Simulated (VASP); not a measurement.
# HfB12 (I4/mmm) in VASP: a series of runs

Runs on HfB12. Level: PBE. Tasks: single point, relaxation of cell and atoms.

Everything below comes from runs of VASP 6.6.1. Logs are shortened: lines on timing, memory, paths and dates and some standing lists are left out, and cuts for length are marked.

## 1. The cell of the first run

The structure is tetragonal, space group I4/mmm (No. 139). The conventional cell has a = 7.239 Å, b = 7.239 Å, c = 4.223 Å, α = 90.00°, β = 90.00°, γ = 90.00°. Within 3.4 Å of Hf (site symmetry 4/mmm) lie 20 B at 2.54 to 2.77 Å. Within 2.8 Å of B (site symmetry 2/m) lie 10 B at 2.11 to 2.22 Å and 2 Hf at 2.77 Å. B (site symmetry m2m) has 13 B at 2.15 to 2.60 Å and 1 Hf at 2.54 Å within 2.8 Å. B (site symmetry m2m) has 10 B at 2.11 to 2.33 Å and 2 Hf at 2.62 Å within 2.8 Å.

## 2. Single point, PBE

INCAR

```
PREC = Accurate
ENCUT = 500
EDIFF = 1E-6
ISMEAR = 0
SIGMA = 0.1
LREAL = F
LASPH = T
NELM = 120
ALGO = Normal
ISIF = 2
LWAVE = F
LCHARG = F
GGA = PE
NBANDS = 35
GGA_COMPAT = F
```

KPOINTS

```
Automatic mesh
0
Gamma
  6 6 6
```

POSCAR

```
HfB12
1.0
   -3.6192531000      3.6192531000      2.1116146600
    3.6192531000     -3.6192531000      2.1116146600
    3.6192531000      3.6192531000     -2.1116146600
Hf B
1 12
Direct
    0.0000000000      0.0000000000      0.0000000000
    0.0000000000      0.5000000000      0.0000000000
    0.0000000000      0.0000000000      0.5000000000
    0.5000000000      0.5000000000      0.5000000000
    0.5000000000      0.0000000000      0.0000000000
    0.0000000000      0.6485956300      0.6485956300
    0.3514043700      0.0000000000      0.3514043700
    0.6485956300      0.0000000000      0.6485956300
    0.0000000000      0.3514043700      0.3514043700
    0.5000000000      0.7137846600      0.2137846600
    0.2862153400      0.5000000000      0.7862153400
    0.7137846600      0.5000000000      0.2137846600
    0.5000000000      0.2862153400      0.7862153400
```

Potentials or basis: VASP PAW PBE potentials, release 64 (Hf_pv, B).

Launch:

```sh
cat potpaw_PBE.64/Hf_pv/POTCAR potpaw_PBE.64/B/POTCAR > POTCAR
mpirun -np 1 vasp_std > vasp.out
```

OUTCAR:

```text
PREC = Accurate
   ENCUT = 500
   EDIFF = 1E-6
   ISMEAR = 0
   LREAL = F
   LASPH = T
   NELM = 120
   ISIF = 2
   GGA = PE

 ion  position               nearest neighbor table
   1  0.000  0.000  0.000-   6 2.54   7 2.54   8 2.54   9 2.54  12 2.62  10 2.62  11 2.62  13 2.62
                            12 2.62  10 2.62  11 2.62  13 2.62   3 2.77   2 2.77   4 2.77   5 2.77
   2  0.000  0.500  0.000-  10 2.11  11 2.11  12 2.11  13 2.11   5 2.11   5 2.11   1 2.77   1 2.77

   3  0.000  0.000  0.500-  11 2.11  13 2.11  12 2.11  10 2.11   4 2.11   4 2.11   1 2.77   1 2.77

   4  0.500  0.500  0.500-  10 2.11  11 2.11  12 2.11  13 2.11   3 2.11   3 2.11   1 2.77   1 2.77

   5  0.500  0.000  0.000-  10 2.11  12 2.11  13 2.11  11 2.11   2 2.11   2 2.11   1 2.77   1 2.77

   6  0.000  0.649  0.649-   9 2.15   1 2.54
   7  0.351  0.000  0.351-   8 2.15   1 2.54
   8  0.649  0.000  0.649-   7 2.15   1 2.54
   9  0.000  0.351  0.351-   6 2.15   1 2.54
  10  0.500  0.714  0.214-   3 2.11   4 2.11   5 2.11   2 2.11   1 2.62   1 2.62
  11  0.286  0.500  0.786-   2 2.11   4 2.11   5 2.11   3 2.11   1 2.62   1 2.62
  12  0.714  0.500  0.214-   2 2.11   3 2.11   4 2.11   5 2.11   1 2.62   1 2.62
  13  0.500  0.286  0.786-   2 2.11   4 2.11   5 2.11   3 2.11   1 2.62   1 2.62

  LATTYP: Found a body centered tetragonal cell.
 ALAT       =     7.2385062000
 C/A-ratio  =     0.5834393455

  Lattice vectors:

 A1 = (  -3.6192531000,   3.6192531000,   2.1116146600)
 A2 = (   3.6192531000,  -3.6192531000,   2.1116146600)
 A3 = (   3.6192531000,   3.6192531000,  -2.1116146600)

Analysis of symmetry for initial positions (statically):
=====================================================================
 Subroutine PRICEL returns:
 Original cell was already a primitive cell.

 Routine SETGRP: Setting up the symmetry group for a
 body centered tetragonal supercell.

 Subroutine GETGRP returns: Found 16 space group operations
 (whereof 16 operations were pure point group operations)
 out of a pool of 16 trial point group operations.

The static configuration has the point symmetry D_4h.

Analysis of symmetry for dynamics (positions and initial velocities):
=====================================================================
 Subroutine PRICEL returns:
 Original cell was already a primitive cell.

 Routine SETGRP: Setting up the symmetry group for a
 body centered tetragonal supercell.

 Subroutine GETGRP returns: Found 16 space group operations
 (whereof 16 operations were pure point group operations)
 out of a pool of 16 trial point group operations.

The dynamic configuration has the point symmetry D_4h.

 Subroutine INISYM returns: Found 16 space group operations
 (whereof 16 operations are pure point group operations),
 and found     1 'primitive' translations

----------------------------------------------------------------------------------------

                                     Primitive cell

  volume of cell :     110.6401

  direct lattice vectors                    reciprocal lattice vectors
    -3.619253100  3.619253100  2.111614660     0.000000000  0.138150051  0.236785626
     3.619253100 -3.619253100  2.111614660     0.138150051  0.000000000  0.236785626
     3.619253100  3.619253100 -2.111614660     0.138150051  0.138150051  0.000000000

  length of vectors
     5.536867569  5.536867569  5.536867569     0.274140237  0.274140237  0.195373676

  position of ions in fractional coordinates (direct lattice)
     0.000000000  0.000000000  0.000000000
     0.000000000  0.500000000  0.000000000
     1.000000000  1.000000000  0.500000000
     0.500000000  0.500000000  0.500000000
     0.500000000  0.000000000  0.000000000
     0.000000000  0.648595630  0.648595630
     0.351404370  0.000000000  0.351404370
     0.648595630  0.000000000  0.648595630
     0.000000000  0.351404370  0.351404370
     0.500000000  0.713784660  0.213784660
     0.286215340  0.500000000  0.786215340
     0.713784660  0.500000000  0.213784660
     0.500000000  0.286215340  0.786215340

  ion indices of the primitive-cell ions
   primitive index   ion index
                 1           1
                 2           2
                 3           3
                 4           4
                 5           5
                 6           6
                 7           7
                 8           8
                 9           9
                10          10
                11          11
                12          12
                13          13

----------------------------------------------------------------------------------------

 KPOINTS: Automatic mesh

Automatic generation of k-mesh.
 Grid dimensions read from file:
 generate k-points for:    6    6    6

 Generating k-lattice:

  Cartesian coordinates                     Fractional coordinates (reciprocal lattice)
     0.000000000  0.023025008  0.039464271     0.166666667  0.000000000  0.000000000
     0.023025008  0.000000000  0.039464271     0.000000000  0.166666667  0.000000000
     0.023025008  0.023025008  0.000000000     0.000000000  0.000000000  0.166666667

  Length of vectors
     0.045690039  0.045690039  0.032562279

  Shift w.r.t. Gamma in fractional coordinates (k-lattice)
     0.000000000  0.000000000  0.000000000

 Subroutine IBZKPT returns following result:
 ===========================================

 Found     30 irreducible k-points:

 Following reciprocal coordinates:
            Coordinates               Weight
  0.000000  0.000000  0.000000      1.000000
  0.166667  0.000000 -0.000000      8.000000
  0.333333  0.000000 -0.000000      8.000000
  0.500000  0.000000  0.000000      4.000000
  0.166667  0.166667  0.000000      8.000000
  0.333333  0.166667  0.000000     16.000000
[... 16 lines left out ...]
 -0.333333 -0.333333  0.166667      8.000000
 -0.166667 -0.333333  0.166667      8.000000
 [... further k-points ...]
   k-points           NKPTS =     30   k-points in BZ     NKDIM =     30   number of bands    NBANDS=     35
   number of dos      NEDOS =    301   number of ions     NIONS =     13
   total plane-waves  NPLWV =  64000
   dimension x,y,z NGX =    40 NGY =   40 NGZ =   40
   dimension x,y,z NGXF=    80 NGYF=   80 NGZF=   80
   ions per type =               1  12
   NGX,Y,Z   is equivalent  to a cutoff of  12.01, 12.01, 12.01 a.u.
   NGXF,Y,Z  is equivalent  to a cutoff of  24.02, 24.02, 24.02 a.u.
 SYSTEM =  unknown system
   PREC   = accura    normal or accurate (medium, high low for compatibility)
   ISTART =      0    job   : 0-new  1-cont  2-samecut
   ICHARG =      2    charge: 1-file 2-atom 10-const
   ISPIN  =      1    spin polarized calculation?
   LNONCOLLINEAR =      F non collinear calculations
   LSORBIT =      F    spin-orbit coupling
   LASPH  =      T    aspherical Exc in radial PAW
   ENCUT  =  500.0 eV  36.75 Ry    6.06 a.u.  10.09 10.09 10.09*2*pi/ulx,y,z
   NELM   =    120;   NELMIN=  2; NELMDL= -5     # of ELM steps
   EDIFF  = 0.1E-05   stopping-criterion for ELM
   LREAL  =      F    real-space projection
   EDIFFG = 0.1E-04   stopping-criterion for IOM
   NSW    =      0    number of steps for IOM
   IBRION =     -1    ionic relax: 0-MD 1-quasi-New 2-CG
   NFREE  =      0    steps in history (QN), initial steepest desc. (CG)
   ISIF   =      2    stress and relaxation
   ISYM   =      2    0-nonsym 1-usesym 2-fastsym
   POTIM  = 0.5000    time-step for ionic-motion
   TEBEG  =    0.0;   TEEND  =   0.0 temperature during run
   PSTRESS=    0.0 pullay stress
   NELECT =      46.0000    total number of electrons
   NUPDOWN=      -1.0000    fix difference up-down
   EMIN   =  10.00;   EMAX   =-10.00  energy-range for DOS
   EFERMI =   0.00;   METHOD = LEGACY
   ISMEAR =     0;   SIGMA  =   0.10  broadening in eV -4-tet -1-fermi 0-gaus
   EFERMI_NEDOS =   21; number of points for ismear=-14 and -15
   IALGO  =     38    algorithm
   IMIX   =      4    mixing-type and parameters
     AMIX     =   0.40;   BMIX     =  1.00
     AMIX_MAG =   1.60;   BMIX_MAG =  1.00
  volume/ion in A,a.u.               =       8.51        57.43
  Fermi-wavevector in a.u.,A,eV,Ry     =   1.221865  2.308990 20.312876  1.492954
  Thomas-Fermi vector in A             =   2.357032
   LORBIT       =      0    0 simple, 1 ext, 2 COOP (PROOUT), +10 PAW based schemes
   GGA     = PE    functional components
   LHFCALC =     F    Hartree Fock is set to
   AEXX    =    0.0000 exact exchange contribution
   IVDW    =     0    specifies the selected vdW correction
   LEPSILON=     F    determine dielectric tensor
   LRPA    =     F    only Hartree local field effects (RPA)
 non-spin polarized calculation
 Gauss-broadening in eV      SIGMA  =   0.10
  energy-cutoff  :      500.00
  volume of cell :      110.64
 maximum number of plane-waves:      2860
   NGX = 21   NGY = 21   NGZ = 21

 number of electron      46.0000002 magnetization

 Free energy of the ion-electron system (eV)
  ---------------------------------------------------
  ext. energy  EPLUGINS =         0.00000000
  ---------------------------------------------------
  free energy    TOTEN  =       -73.05774851 eV

  energy without entropy =      -73.03123944  energy(sigma->0) =      -73.04449398

 E-fermi :   7.3831     XC(G=0): -11.9707

 val. band max:        7.3781525650   @ k =  -0.3333   0.1667   0.0000
 cond. band min:       7.3932656412   @ k =  -0.3333  -0.3333   0.1667
 fundamental gap:      0.0151130762
 Fermi energy:         7.3830743804

 k-point     1 :       0.0000    0.0000    0.0000
  band No.  band energies     occupation
      1     -23.9222      2.00000
      2     -23.9222      2.00000
      3     -23.8536      2.00000
      4      -8.1360      2.00000
      5      -4.6576      2.00000
      6      -3.2514      2.00000
[... 27 lines left out ...]
     34      11.0032      0.00000
     35      11.0345      0.00000

 k-point     2 :       0.1667    0.0000   -0.0000
  band No.  band energies     occupation
      1     -23.9216      2.00000
      2     -23.9216      2.00000
      3     -23.8627      2.00000
      4      -7.8611      2.00000
      5      -4.7105      2.00000
      6      -3.5057      2.00000
[... 27 lines left out ...]
     34      11.7122      0.00000
     35      11.8675      0.00000

 k-point     3 :       0.3333    0.0000   -0.0000
  band No.  band energies     occupation
      1     -23.9203      2.00000
      2     -23.9203      2.00000
      3     -23.8809      2.00000
      4      -7.0610      2.00000
      5      -4.6448      2.00000
      6      -4.2884      2.00000
[... 27 lines left out ...]
     34      11.7626      0.00000
     35      12.2942      0.00000

 k-point     4 :       0.5000    0.0000    0.0000
  band No.  band energies     occupation
      1     -23.9197      2.00000
      2     -23.9196      2.00000
      3     -23.8899      2.00000
      4      -5.8545      2.00000
      5      -5.7584      2.00000
      6      -4.4771      2.00000
[... 27 lines left out ...]
     34      11.4832      0.00000
     35      11.8270      0.00000

 k-point     5 :       0.1667    0.1667    0.0000
  band No.  band energies     occupation
      1     -23.9203      2.00000
      2     -23.9200      2.00000
      3     -23.8808      2.00000
      4      -7.1916      2.00000
      5      -4.5172      2.00000
      6      -3.8813      2.00000
[... 638 lines left out ...]
 k-point    22 :      -0.1667    0.5000    0.1667
  band No.  band energies     occupation
      1     -23.9207      2.00000
      2     -23.9207      2.00000
      3     -23.8809      2.00000
      4      -6.3121      2.00000
      5      -5.2396      2.00000
      6      -4.8989      2.00000
[... 27 lines left out ...]
     34      11.7696      0.00000
     35      12.0481      0.00000

 k-point    23 :      -0.3333   -0.3333    0.1667
  band No.  band energies     occupation
      1     -23.9210      2.00000
      2     -23.9207      2.00000
      3     -23.8809      2.00000
      4      -5.8283      2.00000
      5      -5.6591      2.00000
      6      -4.9689      2.00000
[... 27 lines left out ...]
     34      11.6903      0.00000
     35      11.8023      0.00000

 k-point    24 :      -0.1667   -0.3333    0.1667
  band No.  band energies     occupation
      1     -23.9196      2.00000
      2     -23.9196      2.00000
      3     -23.8899      2.00000
      4      -6.2886      2.00000
      5      -4.9551      2.00000
      6      -4.6241      2.00000
[... 27 lines left out ...]
     34      11.5461      0.00000
     35      12.2044      0.00000

 [... further k-points ...]
[... 5 lines left out ...]
  --------------------------------------------------------------------------------------
  -------------------------------------------------------------------------------------
  Total      -24.4072451    -24.4072451    -17.7575929      0.0000000      0.0000000      0.0000000
  in kB     -353.4408760   -353.4408760   -257.1473824      0.0000000      0.0000000      0.0000000
  external PRESSURE =    -321.3430448 kB  Pullay stress =       0.0000000 kB

 VOLUME and BASIS-vectors are now :
 -----------------------------------------------------------------------------
  energy-cutoff  :      500.00
  volume of cell :      110.64
      direct lattice vectors                 reciprocal lattice vectors
    -3.619253100  3.619253100  2.111614660     0.000000000  0.138150051  0.236785626
     3.619253100 -3.619253100  2.111614660     0.138150051  0.000000000  0.236785626
     3.619253100  3.619253100 -2.111614660     0.138150051  0.138150051  0.000000000

 POSITION                                       TOTAL-FORCE (eV/Angst)
 -----------------------------------------------------------------------------------
      0.00000      0.00000      0.00000         0.000000      0.000000     -0.000000
      1.80963     -1.80963      1.05581         0.000000      0.000000      0.000000
      1.80963      1.80963     -1.05581         0.000000      0.000000     -0.000000
      1.80963      1.80963      1.05581         0.000000      0.000000     -0.000000
     -1.80963      1.80963      1.05581         0.000000      0.000000     -0.000000
      4.69486      0.00000      0.00000        -0.865211      0.000000     -0.000000
      0.00000      2.54364      0.00000        -0.000000      0.865211     -0.000000
      0.00000      4.69486      0.00000         0.000000     -0.865211     -0.000000
      2.54364      0.00000      0.00000         0.865211     -0.000000     -0.000000
      1.54748      0.00000      2.11161         0.424944      0.000000     -0.000000
      3.61925      2.07177      0.00000        -0.000000     -0.424944     -0.000000
      0.00000      1.54748      2.11161         0.000000      0.424944     -0.000000
      2.07177      3.61925      0.00000        -0.424944     -0.000000     -0.000000
 -----------------------------------------------------------------------------------
    total drift:                               -0.000000     -0.000000     -0.000000

  FREE ENERGIE OF THE ION-ELECTRON SYSTEM (eV)
  ---------------------------------------------------
  free  energy   TOTEN  =       -73.0577485106 eV

  energy  without entropy=      -73.0312394447  energy(sigma->0) =      -73.04449398
```

Run time: 2.4 min. Hardware: 1 thread of AMD EPYC 9R14 (Zen 4), shared host; peak memory 0.25 GiB.

What came out:

- Free energy: -73.0577 eV
- Pressure: -32.1 GPa
- Largest force: 0.865 eV/Å
- Band gap on the k mesh: zero (band 23 reaches 8.88 eV, above the bottom of band 24 at 5.75 eV)

Forces in eV/Å, atoms in the order of the input:
```
Hf   0.000  0.000  0.000
B    0.000  0.000  0.000
B    0.000  0.000  0.000
B    0.000  0.000  0.000
B    0.000  0.000  0.000
B   -0.865  0.000  0.000
B    0.000  0.865  0.000
B    0.000 -0.865  0.000
B    0.865  0.000  0.000
B    0.425  0.000  0.000
B    0.000 -0.425  0.000
B    0.000  0.425  0.000
B   -0.425  0.000  0.000
```

Stress tensor (GPa, compression positive):
```
-35.34   0.00   0.00
  0.00 -35.34   0.00
  0.00   0.00 -25.71
```

Caveat: spin-orbit coupling is left out, which moves the levels of the heavy elements.

## 3. Single point, PBE

This run uses another cell than the first one, of 7.49 Å³/atom, 0.880 times its volume.

INCAR

```
ALGO = Normal
EDIFF = 1E-6
ENCUT = 500
GGA = PE
GGA_COMPAT = F
ISIF = 2
ISMEAR = 0
LASPH = T
LCHARG = F
LREAL = F
LWAVE = F
NBANDS = 35
NELM = 120
PREC = Accurate
SIGMA = 0.1
```

KPOINTS

```
k-points
0
Gamma
  6 6 6
```

POSCAR

```
HfB12
1.0
   -3.0159157210      3.0159157210      2.6756373708
    3.0159157210     -3.0159157210      2.6756373708
    3.0159157210      3.0159157210     -2.6756373708
Hf B
1 12
Direct
    0.0000000000      0.0000000000      0.0000000000
    0.0000000000      0.5000000000      0.0000000000
    0.0000000000      0.0000000000      0.5000000000
    0.5000000000      0.5000000000      0.5000000000
    0.5000000000      0.0000000000      0.0000000000
    0.0000000000      0.6362046560      0.6362046560
    0.3637953440      0.0000000000      0.3637953440
    0.6362046560      0.0000000000      0.6362046560
    0.0000000000      0.3637953440      0.3637953440
    0.5000000000      0.7298677229      0.2298677229
    0.2701322771      0.5000000000      0.7701322771
    0.7298677229      0.5000000000      0.2298677229
    0.5000000000      0.2701322771      0.7701322771
```

Potentials or basis: VASP PAW PBE potentials, release 64 (Hf_pv, B).

Launch:

```sh
cat potpaw_PBE.64/Hf_pv/POTCAR potpaw_PBE.64/B/POTCAR > POTCAR
mpirun -np 1 vasp_std > vasp.out
```

Run time: 2.1 min. Hardware: 1 thread of AMD EPYC 9R14 (Zen 4), shared host; peak memory 0.24 GiB.

Results (log left out):

```yaml
Free_energy: -80.1398 eV
Pressure: 0.2 GPa
Largest_force: 0.016 eV/Å
Band_gap_on_the_k_mesh: zero (band 23 reaches 10.00 eV, above the bottom of band 24 at 6.88 eV)
```

Forces in eV/Å, atoms in the order of the input:
```
Hf   0.000  0.000  0.000
B    0.000  0.000  0.000
B    0.000  0.000  0.000
B    0.000  0.000  0.000
B    0.000  0.000  0.000
B   -0.016  0.000  0.000
B    0.000  0.016  0.000
B    0.000 -0.016  0.000
B    0.016  0.000  0.000
B    0.006  0.000  0.000
B    0.000 -0.006  0.000
B    0.000  0.006  0.000
B   -0.006  0.000  0.000
```

Stress tensor (GPa, compression positive):
```
0.24 0.00 0.00
0.00 0.24 0.00
0.00 0.00 0.04
```

Levels at points of the mesh, in eV from the Fermi level:
```tsv
k point	band 19	band 20	band 21	band 22	band 23	band 24	band 25	band 26	band 27	band 28
(0.00, 0.00, 0.00)	-4.10	-1.20	0.76	1.14	1.89	2.44	2.52	2.77	2.88	3.56
(0.50, 0.00, 0.00)	-2.80	-2.64	-2.31	-1.03	-0.26	-0.02	0.12	2.01	2.36	3.05
(0.50, 0.50, 0.00)	-2.71	-1.97	-1.26	-1.11	-1.05	-0.29	0.79	1.52	2.08	2.51
(0.50, 0.50, 0.50)	-2.69	-1.83	-1.83	-0.41	0.27	0.27	0.47	0.47	1.25	1.36
```

Caveat: spin-orbit coupling is left out, which moves the levels of the heavy elements.

(Continued in part 2 of 2.)
